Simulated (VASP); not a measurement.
TePt:

```
Te Pt
1.0
     1.98157    1.14406    6.66103
    -1.98157    1.14406    6.66103
     0.00000   -2.28812    6.66103
Te Pt
2 2
Cartesian
  0.0000 0.0000 11.9499
  0.0000 0.0000 8.0332
  0.0000 0.0000 17.3920
  0.0000 0.0000 2.5911
```

Base run:

| Property | Result |
| --- | --- |
| Program | VASP 6.6.1 |
| Functional | PBEsol |
| Potentials or basis | VASP PAW PBE potentials, release 64 (Te, Pt) |
| Cutoff | 500 eV |
| k mesh | 7 × 7 × 7 |
| Occupations | gaussian, width 0.05 eV |
| Spin | collinear spin |
| Starting moments | [0.0, 0.0, 2.0, -2.0] μB |

Its results: pressure -0.5 GPa; largest force 0.146 eV/Å.

The run is repeated on the same cell with these changes: moments at the start from [0.0, 0.0, 2.0, -2.0] to [0.0, 0.0, 1.5, 1.5]; fixed moment from none to 3 μB. What comes out?

Pressure 5.9 GPa; site moments Te +0.47; Pt +0.65 μB; largest force 0.701 eV/Å.

Caveats: the PAW data sets were made with another functional, which shifts forces and pressure a little; the cell stands under pressure (at least some runs); the total moment is fixed, so each spin has its own Fermi level and the state may be an excited one (at least some runs).

Of two timed runs behind this (PBEsol single point; inputs of 4 atoms), the shorter took 16 min of wall time and the longer 19 min, on one MPI rank of virtual AMD Turin. Launch command: `mpirun -np 1 vasp_std > vasp.out`. The hosts were shared with other jobs, which can slow a run.
